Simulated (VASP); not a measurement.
# Be2C (Fm-3m) in VASP: a series of runs

The runs below take Be2C through elastic constants, with PBEsol.

Program: VASP 6.6.1. These are calculated values, not measurements. Logs are shortened: lines on timing, memory, paths and dates and some standing lists are left out, and cuts for length are marked.

## 1. The cell of the first run

Symmetry: Fm-3m, No. 225, cubic system. Conventional cell: a = 4.284 Å, b = 4.284 Å, c = 4.284 Å, α = 90.00°, β = 90.00°, γ = 90.00°. Be (site symmetry -43m) has 4 C at 1.85 Å and 6 Be at 2.14 Å within 2.5 Å. C (site symmetry m-3m) has 8 Be at 1.85 Å within 2.5 Å.

## 2. Elastic constants, PBEsol

The input, INCAR:

```
SYSTEM = Be2C
PREC = Accurate
ENCUT = 600
EDIFF = 1E-8
ISMEAR = 0
SIGMA = 0.01
LREAL = .False.
LASPH = .True.
NELM = 120
ALGO = Normal
ISIF = 3
LWAVE = .False.
LCHARG = .False.
GGA = PS
NBANDS = 11
IBRION = 6
NFREE = 2
POTIM = 0.015
NSW = 1
GGA_COMPAT = .False.
```

The input, KPOINTS:

```
regular mesh
0
Gamma
  8 8 8
  0 0 0
```

The input, POSCAR:

```
Be2C
1.0
    0.0000000000      2.1418346972      2.1418346972
    2.1418346972      0.0000000000      2.1418346972
    2.1418346972      2.1418346972      0.0000000000
Be C
2 1
Direct
    0.2500000000      0.2500000000      0.2500000000
    0.7500000000      0.7500000000      0.7500000000
    0.0000000000      0.0000000000      0.0000000000
```

Potentials or basis: VASP PAW PBE potentials, release 64 (Be, C).

The run is started by

```bash
$ cat potpaw_PBE.64/Be/POTCAR potpaw_PBE.64/C/POTCAR > POTCAR
$ mpirun -np 1 vasp_std > vasp.out
```

OUTCAR:

```text
SYSTEM = Be2C
   PREC = Accurate
   ENCUT = 600
   EDIFF = 1E-8
   ISMEAR = 0
   LREAL = .False.
   LASPH = .True.
   NELM = 120
   ISIF = 3
   GGA = PS
   IBRION = 6
   NFREE = 2
   POTIM = 0.015
   NSW = 1

 ion  position               nearest neighbor table
   1  0.250  0.250  0.250-   3 1.85   3 1.85   3 1.85   3 1.85   2 2.14   2 2.14   2 2.14   2 2.14
                             2 2.14   2 2.14
   2  0.750  0.750  0.750-   3 1.85   3 1.85   3 1.85   3 1.85   1 2.14   1 2.14   1 2.14   1 2.14
                             1 2.14   1 2.14
   3  0.000  0.000  0.000-   2 1.85   2 1.85   2 1.85   1 1.85   2 1.85   1 1.85   1 1.85   1 1.85

  LATTYP: Found a face centered cubic cell.
 ALAT       =     4.2836693944

  Lattice vectors:

 A1 = (   0.0000000000,   2.1418346972,   2.1418346972)
 A2 = (   2.1418346972,   0.0000000000,   2.1418346972)
 A3 = (   2.1418346972,   2.1418346972,   0.0000000000)

Analysis of symmetry for initial positions (statically):
=====================================================================
 Subroutine PRICEL returns:
 Original cell was already a primitive cell.

 Routine SETGRP: Setting up the symmetry group for a
 face centered cubic supercell.

 Subroutine GETGRP returns: Found 48 space group operations
 (whereof 48 operations were pure point group operations)
 out of a pool of 48 trial point group operations.

The static configuration has the point symmetry O_h .

Analysis of symmetry for dynamics (positions and initial velocities):
=====================================================================
 Subroutine PRICEL returns:
 Original cell was already a primitive cell.

 Routine SETGRP: Setting up the symmetry group for a
 face centered cubic supercell.

 Subroutine GETGRP returns: Found 48 space group operations
 (whereof 48 operations were pure point group operations)
 out of a pool of 48 trial point group operations.

The dynamic configuration has the point symmetry O_h .

 Subroutine INISYM returns: Found 48 space group operations
 (whereof 48 operations are pure point group operations),
 and found     1 'primitive' translations

----------------------------------------------------------------------------------------

                                     Primitive cell

  volume of cell :      19.6511

  direct lattice vectors                    reciprocal lattice vectors
     0.000000000  2.141834697  2.141834697    -0.233444719  0.233444719  0.233444719
     2.141834697  0.000000000  2.141834697     0.233444719 -0.233444719  0.233444719
     2.141834697  2.141834697  0.000000000     0.233444719  0.233444719 -0.233444719

  length of vectors
     3.029011677  3.029011677  3.029011677     0.404338115  0.404338115  0.404338115

  position of ions in fractional coordinates (direct lattice)
     0.250000000  0.250000000  0.250000000
     0.750000000  0.750000000  0.750000000
     0.000000000  0.000000000  0.000000000

  ion indices of the primitive-cell ions
   primitive index   ion index
                 1           1
                 2           2
                 3           3

----------------------------------------------------------------------------------------

 KPOINTS: regular mesh

Automatic generation of k-mesh.
[... 121 lines left out ...]
  --------------------------------------------------------------------------------------
  -------------------------------------------------------------------------------------
  Total        0.5655884      0.5655884      0.5655884      0.0000000      0.0000000     -0.0000000
  in kB       46.1129871     46.1129871     46.1129871      0.0000000      0.0000000     -0.0000000
  external PRESSURE =      46.1129871 kB  Pullay stress =       0.0000000 kB
[... 92 lines left out ...]
  FREE ENERGIE OF THE ION-ELECTRON SYSTEM (eV)
  ---------------------------------------------------
  free  energy   TOTEN  =       -18.3890910666 eV

  energy  without entropy=      -18.3890910666  energy(sigma->0) =      -18.38909107

[... ionic steps 4 to 14 ...]

--------------------------------------- Ionic step       15  -------------------------------------------

 number of electron       8.0000000 magnetization

------------------------ aborting loop because EDIFF is reached ----------------------------------------
[... 69 lines left out ...]
--------------------------------------- Ionic step       17  -------------------------------------------

 number of electron       8.0000000 magnetization

 Free energy of the ion-electron system (eV)
  ---------------------------------------------------
  ext. energy  EPLUGINS =         0.00000000
  ---------------------------------------------------
  free energy    TOTEN  =       -18.40468981 eV

  energy without entropy =      -18.40468981  energy(sigma->0) =      -18.40468981

 E-fermi :   8.1356     XC(G=0): -11.6374

 val. band max:        8.0058880826   @ k =   0.0000   0.0000   0.0000
 cond. band min:       9.0770797573   @ k =   0.5000   0.5000   0.0000
 fundamental gap:      1.0711916747
 Fermi energy:         8.1356268026

 k-point     1 :       0.0000    0.0000    0.0000
  band No.  band energies     occupation
      1      -7.2633      2.00000
      2       8.0013      2.00000
      3       8.0013      2.00000
      4       8.0059      2.00000
      5      12.1477      0.00000
      6      12.1517      0.00000
      7      12.1517      0.00000
      8      15.0623      0.00000
      9      21.3338      0.00000
     10      21.3345      0.00000
     11      21.3345      0.00000
[... 309 lines left out ...]
 k-point    24 :      -0.3750    0.2500    0.1250
  band No.  band energies     occupation
      1      -3.8351      2.00000
      2      -0.2692      2.00000
      3       3.7867      2.00000
      4       4.4994      2.00000
      5      13.1753      0.00000
      6      14.7370      0.00000
      7      18.0542      0.00000
      8      18.8170      0.00000
      9      20.3801      0.00000
     10      21.9767      0.00000
     11      25.8468      0.00000

 [... further k-points ...]

------------------------ aborting loop because EDIFF is reached ----------------------------------------

  FORCE on cell =-STRESS in cart. coord.  units (eV):
  Direction    XX          YY          ZZ          XY          YZ          ZX
  --------------------------------------------------------------------------------------
  -------------------------------------------------------------------------------------
  Total        0.5693844      0.5693334      0.5693334      0.0000000      0.0000000      0.0000000
  in kB       46.4224779     46.4183204     46.4183204      0.0000000      0.0000000      0.0000000
  external PRESSURE =      46.4197062 kB  Pullay stress =       0.0000000 kB
[... 18 lines left out ...]
  FREE ENERGIE OF THE ION-ELECTRON SYSTEM (eV)
  ---------------------------------------------------
  free  energy   TOTEN  =       -18.4046898129 eV

  energy  without entropy=      -18.4046898129  energy(sigma->0) =      -18.40468981

 INTERNAL STRAIN TENSORS FROM STRAINED CELLS
 ============================================

 INTERNAL STRAIN TENSOR FOR ION    1 for displacements in x,y,z  (eV/Angst):
          X           Y           Z          XY          YZ          ZX
  --------------------------------------------------------------------------------
  x     0.00000     0.00000     0.00000    -0.00000     1.03198    -0.00000
  y     0.00000     0.00000     0.00000    -0.00000     0.00000     1.03152
  z    -0.00000     0.00000     0.00000     1.03204     0.00000    -0.00000

 INTERNAL STRAIN TENSORS FROM DISPLACED ATOMS
 ============================================

 INTERNAL STRAIN TENSOR FOR ION    1 for displacements in x,y,z  (eV/Angst):
          X           Y           Z          XY          YZ          ZX
  --------------------------------------------------------------------------------
  x     0.00000     0.00000     0.00000     0.00000     1.02809     0.00000
  y     0.00000     0.00000     0.00000     0.00000     0.00000     1.02809
  z     0.00000     0.00000     0.00000     1.02809     0.00000     0.00000

 INTERNAL STRAIN TENSOR FOR ION    3 for displacements in x,y,z  (eV/Angst):
          X           Y           Z          XY          YZ          ZX
  --------------------------------------------------------------------------------
  x     0.00000     0.00000     0.00000     0.00000     0.00000     0.00000
  y     0.00000     0.00000     0.00000     0.00000     0.00000     0.00000
  z     0.00000     0.00000     0.00000     0.00000     0.00000     0.00000

 Eigenvectors and eigenvalues of the dynamical matrix
 ----------------------------------------------------

   1 f  =   21.797208 THz   136.955894 2PiTHz  727.076581 cm-1    90.145966 meV
             X         Y         Z           dx          dy          dz
      1.070917  1.070917  1.070917    -0.057380   -0.704775    0.000000
      3.212752  3.212752  3.212752     0.057380    0.704775   -0.000000
      0.000000  0.000000  0.000000     0.000000    0.000000    0.000000
[... 43 lines left out ...]
   9 f/i=    0.000580 THz     0.003643 2PiTHz    0.019342 cm-1     0.002398 meV
             X         Y         Z           dx          dy          dz
      1.070917  1.070917  1.070917    -0.242845    0.387348   -0.301769
      3.212752  3.212752  3.212752    -0.242845    0.387348   -0.301769
      0.000000  0.000000  0.000000    -0.280323    0.447127   -0.348341

--------------------------------------------------------------------------------------------------------

 ELASTIC MODULI CONTR FROM IONIC RELAXATION (kBar)
 Direction    XX          YY          ZZ          XY          YZ          ZX
 --------------------------------------------------------------------------------
 XX          -0.0000     -0.0000     -0.0000     -0.0000     -0.0000     -0.0000
 YY          -0.0000     -0.0000     -0.0000     -0.0000     -0.0000     -0.0000
 ZZ          -0.0000     -0.0000     -0.0000     -0.0000     -0.0000     -0.0000
 XY          -0.0000     -0.0000     -0.0000     -9.8366     -0.0000     -0.0000
 YZ          -0.0000     -0.0000     -0.0000     -0.0000     -9.8366     -0.0000
 ZX          -0.0000     -0.0000     -0.0000     -0.0000     -0.0000     -9.8366
 --------------------------------------------------------------------------------

 TOTAL ELASTIC MODULI (kBar)
 Direction    XX          YY          ZZ          XY          YZ          ZX
 --------------------------------------------------------------------------------
 XX        5998.6127    243.1054    243.1054     -0.0000      0.0000     -0.0000
 YY         243.1054   5998.6127    243.1054     -0.0000      0.0000      0.0000
 ZZ         243.1054    243.1054   5998.6127     -0.0000     -0.0000     -0.0000
 XY          -0.0000     -0.0000     -0.0000   2252.4098     -0.0000     -0.0000
 YZ           0.0000      0.0000     -0.0000     -0.0000   2252.4098     -0.0000
 ZX          -0.0000      0.0000     -0.0000     -0.0000     -0.0000   2252.4098
 --------------------------------------------------------------------------------
```

Wall time 4.3 min (1 thread of AMD EPYC 7R43 (Zen 3), shared host); peak memory 0.15 GiB.

What came out:

| Property | Result |
| --- | --- |
| Elastic constants C11, C12, C44 | 604, 29, 225 GPa |
| Voigt bulk modulus | 221 GPa |
| Highest phonon frequency at Γ | 727 cm⁻¹ |

Phonon frequencies in cm⁻¹ (negative: imaginary):
| q point | frequencies |
| --- | --- |
| (0.000, 0.000, 0.000) | 0 0 0 679 679 679 727 727 727 |

Elastic tensor in Voigt notation (GPa, in the Cartesian axes of the cell as first typed):
```
604  29  29   0   0   0
 29 604  29   0   0   0
 29  29 604   0   0   0
  0   0   0 225   0   0
  0   0   0   0 225   0
  0   0   0   0   0 225
```

Clamped-ion elastic tensor (GPa):
```
604  29  29   0   0   0
 29 604  29   0   0   0
 29  29 604   0   0   0
  0   0   0 226   0   0
  0   0   0   0 226   0
  0   0   0   0   0 226
```

Pressure term: the cell is under a pressure of 4.6 GPa, the mean of the first three numbers on the first "in kB" line of OUTCAR. VASP's IBRION = 6 tables leave the pressure out of the nine constants of the upper-left block (C11, C12, …, C33). This is a convention, and it matters only for a stressed cell: the moduli and the test of stability need the slopes of stress against strain, which include it. So 4.6 GPa was added to those nine, and the others, such as C44, are unchanged. That makes C11 604 GPa in place of 600, and the Voigt bulk modulus 221 GPa in place of 216. The table in the OUTCAR excerpt is as VASP printed it.

Caveat: the cell is under stress, which shifts elastic constants; the PAW data sets were made with another functional, which shifts forces and pressure a little.

## 3. Elastic constants, PBEsol

This run uses another cell than the first one, of 6.61 Å³/atom.

The input, INCAR:

```
SYSTEM = Be2C
PREC     = Accurate       ! precision mode
ENCUT    = 600            ! plane-wave cutoff, eV
EDIFF    = 1E-8           ! SCF threshold, eV
ISMEAR   = 0              ! smearing method
SIGMA    = 0.01           ! smearing width, eV
LREAL    = .FALSE.        ! projectors in reciprocal space
LASPH    = .TRUE.         ! aspherical terms in the spheres
NELM     = 120            ! most SCF steps
ALGO     = Normal         ! electronic algorithm
ISIF     = 3              ! what is computed and relaxed
LWAVE    = .FALSE.        ! write WAVECAR
LCHARG   = .FALSE.        ! write CHGCAR
GGA      = PS             ! functional
NBANDS   = 11             ! bands
IBRION   = 6              ! ionic algorithm
NFREE    = 2            
POTIM    = 0.015          ! step
NSW      = 1              ! ionic steps
GGA_COMPAT= .FALSE.
```

The input, KPOINTS:

```
Automatic mesh
0
G
  8 8 8
  0 0 0
```

The input, POSCAR:

```
Be2C
1.0
    0.0000000000      2.1484917799      2.1484917799
    2.1484917799      0.0000000000      2.1484917799
    2.1484917799      2.1484917799      0.0000000000
Be C
2 1
Direct
    0.2500000000      0.2500000000      0.2500000000
    0.7500000000      0.7500000000      0.7500000000
    0.0000000000      0.0000000000      0.0000000000
```

Potentials or basis: VASP PAW PBE potentials, release 64 (Be, C).

The run is started by

```bash
$ cat potpaw_PBE.64/Be/POTCAR potpaw_PBE.64/C/POTCAR > POTCAR
$ mpirun -np 1 vasp_std > vasp.out
```

It took 4 min on 1 thread of AMD EPYC 7R43 (Zen 3), shared host; peak memory 0.16 GiB.

The run converged. Its results:

| Quantity | Value |
| --- | --- |
| Elastic constants C11, C12, C44 | 593, 24, 219 GPa |
| Voigt bulk modulus | 214 GPa |
| Highest phonon frequency at Γ | 719 cm⁻¹ |

Phonon frequencies in cm⁻¹ (negative: imaginary):
```csv
q point,frequencies
"(0.000, 0.000, 0.000)",0 0 0 668 668 668 719 719 719
```

Elastic tensor in Voigt notation (GPa, in the Cartesian axes of the cell as first typed):
```
593  24  24   0   0   0
 24 593  24   0   0   0
 24  24 593   0   0   0
  0   0   0 219   0   0
  0   0   0   0 219   0
  0   0   0   0   0 219
```

Clamped-ion elastic tensor (GPa):
```
593  24  24   0   0   0
 24 593  24   0   0   0
 24  24 593   0   0   0
  0   0   0 221   0   0
  0   0   0   0 221   0
  0   0   0   0   0 221
```

Pressure term: here the cell is under a pressure of 2.6 GPa, so 2.6 GPa was added to the nine constants of the upper-left block (C11, C12, …, C33). That makes C11 593 GPa in place of 590, and the Voigt bulk modulus 214 GPa in place of 211.

Caveat: the cell is under stress, which shifts elastic constants; the PAW data sets were made with another functional, which shifts forces and pressure a little.

(Part 1 of 2 ends here.)
